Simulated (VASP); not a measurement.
# Mo3Pb (Pm-3m) in VASP: relaxation of cell and atoms with PBE

Aim: the relaxation of cell and atoms of Mo3Pb with PBE.

Everything below comes from runs of VASP 6.6.1. Logs are shortened: lines on timing, memory, paths and dates and some standing lists are left out, and cuts for length are marked.

## (1) The cell of the first run

Symmetry: Pm-3m, No. 221, cubic system. The conventional cell has a = 4.113 Å, b = 4.113 Å, c = 4.113 Å, α = 90.00°, β = 90.00°, γ = 90.00°. Within 3.8 Å of Mo (site symmetry 4/mmm) lie 8 Mo at 2.91 Å and 4 Pb at 2.91 Å. Pb (site symmetry m-3m) has 12 Mo at 2.91 Å within 3.8 Å.

## (2) Relaxation of cell and atoms, PBE

File INCAR:

```
SYSTEM = Mo3Pb
ALGO = Fast ; EDIFF = 1E-6
EDIFFG = -0.01 ; ENCUT = 600
GGA = PE ; IBRION = 2
ISIF = 3 ; ISMEAR = 0
LASPH = .True. ; LCHARG = .False.
LREAL = .False. ; LWAVE = .False.
NELM = 80 ; NSW = 100
PREC = Accurate ; SIGMA = 0.1
```

File KPOINTS:

```
k-points
0
Gamma
  12 12 12
  0 0 0
```

File POSCAR:

```
Mo3Pb
1.0
    4.1128002068      0.0000000000      0.0000000000
    0.0000000000      4.1128002068      0.0000000000
    0.0000000000      0.0000000000      4.1128002068
Mo Pb
3 1
Direct
    0.0000000000      0.5000000000      0.5000000000
    0.5000000000      0.0000000000      0.5000000000
    0.5000000000      0.5000000000      0.0000000000
    0.0000000000      0.0000000000      0.0000000000
```

Potentials or basis: VASP PAW PBE potentials, release 64 (Mo_sv, Pb_d).

Run with:

```console
> cat potpaw_PBE.64/Mo_sv/POTCAR potpaw_PBE.64/Pb_d/POTCAR > POTCAR
> mpirun -np 1 vasp_std > vasp.out
```

OUTCAR:

```text
SYSTEM = Mo3Pb
   EDIFF = 1E-6
   EDIFFG = -0.01
   ENCUT = 600
   GGA = PE
   IBRION = 2
   ISIF = 3
   ISMEAR = 0
   LASPH = .True.
   LREAL = .False.
   NELM = 80
   NSW = 100
   PREC = Accurate

 ion  position               nearest neighbor table
   1  0.000  0.500  0.500-   2 2.91   3 2.91   4 2.91   3 2.91   4 2.91   2 2.91   4 2.91   4 2.91
                             2 2.91   3 2.91   3 2.91   2 2.91
   2  0.500  0.000  0.500-   1 2.91   3 2.91   4 2.91   3 2.91   4 2.91   1 2.91   3 2.91   3 2.91
                             1 2.91   4 2.91   4 2.91   1 2.91
   3  0.500  0.500  0.000-   1 2.91   2 2.91   4 2.91   1 2.91   2 2.91   2 2.91   4 2.91   2 2.91
                             1 2.91   4 2.91   1 2.91   4 2.91
   4  0.000  0.000  0.000-   1 2.91   2 2.91   3 2.91   1 2.91   2 2.91   1 2.91   3 2.91   1 2.91
                             2 2.91   3 2.91   2 2.91   3 2.91

  LATTYP: Found a simple cubic cell.
 ALAT       =     4.1128002068

  Lattice vectors:

 A1 = (   4.1128002068,   0.0000000000,   0.0000000000)
 A2 = (   0.0000000000,   4.1128002068,   0.0000000000)
 A3 = (   0.0000000000,   0.0000000000,   4.1128002068)

Analysis of symmetry for initial positions (statically):
=====================================================================
 Subroutine PRICEL returns:
 Original cell was already a primitive cell.

 Routine SETGRP: Setting up the symmetry group for a
 simple cubic supercell.

 Subroutine GETGRP returns: Found 48 space group operations
 (whereof 48 operations were pure point group operations)
 out of a pool of 48 trial point group operations.

The static configuration has the point symmetry O_h .

Analysis of symmetry for dynamics (positions and initial velocities):
=====================================================================
 Subroutine PRICEL returns:
 Original cell was already a primitive cell.

 Routine SETGRP: Setting up the symmetry group for a
 simple cubic supercell.

 Subroutine GETGRP returns: Found 48 space group operations
 (whereof 48 operations were pure point group operations)
 out of a pool of 48 trial point group operations.

The dynamic configuration has the point symmetry O_h .

 Subroutine INISYM returns: Found 48 space group operations
 (whereof 48 operations are pure point group operations),
 and found     1 'primitive' translations

----------------------------------------------------------------------------------------

                                     Primitive cell

  volume of cell :      69.5685

  direct lattice vectors                    reciprocal lattice vectors
     4.112800207  0.000000000  0.000000000     0.243143345  0.000000000  0.000000000
     0.000000000  4.112800207  0.000000000     0.000000000  0.243143345  0.000000000
     0.000000000  0.000000000  4.112800207     0.000000000  0.000000000  0.243143345

  length of vectors
     4.112800207  4.112800207  4.112800207     0.243143345  0.243143345  0.243143345

  position of ions in fractional coordinates (direct lattice)
     0.000000000  0.500000000  0.500000000
     0.500000000  0.000000000  0.500000000
     0.500000000  0.500000000  0.000000000
     0.000000000  0.000000000  0.000000000

  ion indices of the primitive-cell ions
   primitive index   ion index
                 1           1
                 2           2
                 3           3
                 4           4

----------------------------------------------------------------------------------------

 KPOINTS: k-points

Automatic generation of k-mesh.
 Grid dimensions read from file:
 generate k-points for:   12   12   12

 Generating k-lattice:

  Cartesian coordinates                     Fractional coordinates (reciprocal lattice)
     0.020261945  0.000000000  0.000000000     0.083333333  0.000000000  0.000000000
     0.000000000  0.020261945  0.000000000     0.000000000  0.083333333  0.000000000
     0.000000000  0.000000000  0.020261945     0.000000000  0.000000000  0.083333333

  Length of vectors
     0.020261945  0.020261945  0.020261945

  Shift w.r.t. Gamma in fractional coordinates (k-lattice)
     0.000000000  0.000000000  0.000000000

 Subroutine IBZKPT returns following result:
 ===========================================

 Found     84 irreducible k-points:

 Following reciprocal coordinates:
            Coordinates               Weight
  0.000000  0.000000  0.000000      1.000000
  0.083333  0.000000  0.000000      6.000000
  0.166667  0.000000  0.000000      6.000000
  0.250000  0.000000  0.000000      6.000000
  0.333333  0.000000  0.000000      6.000000
  0.416667  0.000000  0.000000      6.000000
[... 16 lines left out ...]
  0.333333  0.333333  0.000000     12.000000
  0.416667  0.333333  0.000000     24.000000
 [... further k-points ...]
   k-points           NKPTS =     84   k-points in BZ     NKDIM =     84   number of bands    NBANDS=     33
   number of dos      NEDOS =    301   number of ions     NIONS =      4
   total plane-waves  NPLWV =  46656
   dimension x,y,z NGX =    36 NGY =   36 NGZ =   36
   dimension x,y,z NGXF=    72 NGYF=   72 NGZF=   72
   ions per type =               3   1
   NGX,Y,Z   is equivalent  to a cutoff of  14.55, 14.55, 14.55 a.u.
   NGXF,Y,Z  is equivalent  to a cutoff of  29.10, 29.10, 29.10 a.u.
 SYSTEM =  Mo3Pb
   PREC   = accura    normal or accurate (medium, high low for compatibility)
   ISTART =      0    job   : 0-new  1-cont  2-samecut
   ICHARG =      2    charge: 1-file 2-atom 10-const
   ISPIN  =      1    spin polarized calculation?
   LNONCOLLINEAR =      F non collinear calculations
   LSORBIT =      F    spin-orbit coupling
   LASPH  =      T    aspherical Exc in radial PAW
   ENCUT  =  600.0 eV  44.10 Ry    6.64 a.u.   8.21  8.21  8.21*2*pi/ulx,y,z
   NELM   =     80;   NELMIN=  2; NELMDL= -5     # of ELM steps
   EDIFF  = 0.1E-05   stopping-criterion for ELM
   LREAL  =      F    real-space projection
   EDIFFG = -.1E-01   stopping-criterion for IOM
   NSW    =    100    number of steps for IOM
   IBRION =      2    ionic relax: 0-MD 1-quasi-New 2-CG
   NFREE  =      1    steps in history (QN), initial steepest desc. (CG)
   ISIF   =      3    stress and relaxation
   ISYM   =      2    0-nonsym 1-usesym 2-fastsym
   POTIM  = 0.5000    time-step for ionic-motion
   TEBEG  =    0.0;   TEEND  =   0.0 temperature during run
   PSTRESS=    0.0 pullay stress
   NELECT =      56.0000    total number of electrons
   NUPDOWN=      -1.0000    fix difference up-down
   EMIN   =  10.00;   EMAX   =-10.00  energy-range for DOS
   EFERMI =   0.00;   METHOD = LEGACY
   ISMEAR =     0;   SIGMA  =   0.10  broadening in eV -4-tet -1-fermi 0-gaus
   EFERMI_NEDOS =   21; number of points for ismear=-14 and -15
   IALGO  =     68    algorithm
   IMIX   =      4    mixing-type and parameters
     AMIX     =   0.40;   BMIX     =  1.00
     AMIX_MAG =   1.60;   BMIX_MAG =  1.00
  volume/ion in A,a.u.               =      17.39       117.37
  Fermi-wavevector in a.u.,A,eV,Ry     =   1.522883  2.877832 31.554262  2.319173
  Thomas-Fermi vector in A             =   2.631402
   LORBIT       =      0    0 simple, 1 ext, 2 COOP (PROOUT), +10 PAW based schemes
   GGA     = PE    functional components
   LHFCALC =     F    Hartree Fock is set to
   AEXX    =    0.0000 exact exchange contribution
   IVDW    =     0    specifies the selected vdW correction
   LEPSILON=     F    determine dielectric tensor
   LRPA    =     F    only Hartree local field effects (RPA)
 conjugate gradient relaxation of ions
 non-spin polarized calculation
 RMM-DIIS sequential band-by-band and
 Gauss-broadening in eV      SIGMA  =   0.10
  energy-cutoff  :      600.00
  volume of cell :       69.57
 maximum number of plane-waves:      2360
 NGX is ok and might be reduce to    36

--------------------------------------- Ionic step        1  -------------------------------------------

 number of electron      55.9999998 magnetization

 Free energy of the ion-electron system (eV)
  ---------------------------------------------------
  ext. energy  EPLUGINS =         0.00000000
  ---------------------------------------------------
  free energy    TOTEN  =       -33.69529158 eV

  energy without entropy =      -33.67480699  energy(sigma->0) =      -33.68504929

------------------------ aborting loop because EDIFF is reached ----------------------------------------

  FORCE on cell =-STRESS in cart. coord.  units (eV):
  Direction    XX          YY          ZZ          XY          YZ          ZX
  --------------------------------------------------------------------------------------
  -------------------------------------------------------------------------------------
  Total        0.4340607      0.4340607      0.4340607      0.0000000      0.0000000     -0.0000000
  in kB        9.9965057      9.9965057      9.9965057      0.0000000      0.0000000     -0.0000000
  external PRESSURE =       9.9965057 kB  Pullay stress =       0.0000000 kB

 VOLUME and BASIS-vectors are now :
 -----------------------------------------------------------------------------
  energy-cutoff  :      600.00
  volume of cell :       69.57
      direct lattice vectors                 reciprocal lattice vectors
     4.112800207  0.000000000  0.000000000     0.243143345  0.000000000  0.000000000
     0.000000000  4.112800207  0.000000000     0.000000000  0.243143345  0.000000000
     0.000000000  0.000000000  4.112800207     0.000000000  0.000000000  0.243143345
[... 39 lines left out ...]
 POSITION                                       TOTAL-FORCE (eV/Angst)
 -----------------------------------------------------------------------------------
      0.00000      2.06717      2.06717         0.000000     -0.000000      0.000000
      2.06717      0.00000      2.06717        -0.000000      0.000000      0.000000
      2.06717      2.06717      0.00000        -0.000000      0.000000      0.000000
      0.00000      0.00000      0.00000        -0.000000     -0.000000      0.000000
 -----------------------------------------------------------------------------------
    total drift:                                0.000000      0.000000      0.000000

  FREE ENERGIE OF THE ION-ELECTRON SYSTEM (eV)
  ---------------------------------------------------
  free  energy   TOTEN  =       -33.6917433752 eV

  energy  without entropy=      -33.6708380508  energy(sigma->0) =      -33.68129071

--------------------------------------- Ionic step        3  -------------------------------------------

 number of electron      55.9999997 magnetization

 Free energy of the ion-electron system (eV)
  ---------------------------------------------------
  ext. energy  EPLUGINS =         0.00000000
  ---------------------------------------------------
  free energy    TOTEN  =       -33.69640352 eV

  energy without entropy =      -33.67577896  energy(sigma->0) =      -33.68609124

 E-fermi :  12.1526     XC(G=0): -12.8381

 val. band max:       12.1426869220   @ k =   0.3333   0.1667   0.0833
 cond. band min:      12.1622395918   @ k =   0.4167   0.1667   0.1667
 fundamental gap:      0.0195526698
 Fermi energy:        12.1526269543

 k-point     1 :       0.0000    0.0000    0.0000
  band No.  band energies     occupation
      1     -49.1377      2.00000
      2     -48.9798      2.00000
      3     -48.9798      2.00000
      4     -23.4849      2.00000
      5     -23.4849      2.00000
      6     -23.4849      2.00000
[... 853 lines left out ...]
     32      12.9796      0.00000
     33      13.2059      0.00000

 [... further k-points ...]

------------------------ aborting loop because EDIFF is reached ----------------------------------------

  FORCE on cell =-STRESS in cart. coord.  units (eV):
  Direction    XX          YY          ZZ          XY          YZ          ZX
  --------------------------------------------------------------------------------------
  -------------------------------------------------------------------------------------
  Total       -0.0049481     -0.0049481     -0.0049481      0.0000000      0.0000000     -0.0000000
  in kB       -0.1133738     -0.1133738     -0.1133738      0.0000000      0.0000000     -0.0000000
  external PRESSURE =      -0.1133738 kB  Pullay stress =       0.0000000 kB

 VOLUME and BASIS-vectors are now :
 -----------------------------------------------------------------------------
  energy-cutoff  :      600.00
  volume of cell :       69.93
      direct lattice vectors                 reciprocal lattice vectors
     4.119830756 -0.000000000 -0.000000000     0.242728418 -0.000000000 -0.000000000
     0.000000000  4.119830756  0.000000000     0.000000000  0.242728418 -0.000000000
     0.000000000  0.000000000  4.119830756     0.000000000 -0.000000000  0.242728418

 POSITION                                       TOTAL-FORCE (eV/Angst)
 -----------------------------------------------------------------------------------
      0.00000      2.05992      2.05992         0.000000     -0.000000      0.000000
      2.05992      0.00000      2.05992        -0.000000      0.000000      0.000000
      2.05992      2.05992      0.00000        -0.000000     -0.000000      0.000000
      0.00000      0.00000      0.00000        -0.000000     -0.000000      0.000000
 -----------------------------------------------------------------------------------
    total drift:                                0.000000      0.000000      0.000000

  FREE ENERGIE OF THE ION-ELECTRON SYSTEM (eV)
  ---------------------------------------------------
  free  energy   TOTEN  =       -33.6964035240 eV

  energy  without entropy=      -33.6757789644  energy(sigma->0) =      -33.68609124

 reached required accuracy - stopping structural energy minimisation
```

Run time: 4.1 min. Hardware: 1 thread of Intel Xeon 6975P-C (Granite Rapids), shared host; peak memory 0.36 GiB.

What came out:

| Item | Value |
| --- | --- |
| Free energy | -33.6964 eV |
| Relaxed volume | 17.48 Å³/atom |
| Relaxed cell | a = 4.120 Å, b = 4.120 Å, c = 4.120 Å, α = 90.00°, β = 90.00°, γ = 90.00° |
| Space group after relaxing (to 0.1 Å) | Pm-3m (No. 221) |
| Energy gained by relaxing | 0.3 meV/atom |
| Ionic steps | 3 |
| Pressure after relaxing | 0.0 GPa |
| Band gap on the k mesh | zero (bands 28 and 29 overlap by 1.07 eV) |

Step by step:
```
step  energy change (eV)  largest force (eV/Å)  pressure (GPa)  volume (Å³)
   1              0.0000                0.0000            1.00        69.57
   2              0.0035                0.0000           -1.99        70.67
   3             -0.0011                0.0000           -0.01        69.93
```

Final structure:
```
Mo Pb
1.0
     4.11983    0.00000    0.00000
     0.00000    4.11983    0.00000
     0.00000    0.00000    4.11983
Mo Pb
3 1
Cartesian
  0.0000 2.0599 2.0599
  2.0599 0.0000 2.0599
  2.0599 2.0599 0.0000
  0.0000 0.0000 0.0000
```

Caveat: spin-orbit coupling is left out, which moves the levels of the heavy elements.
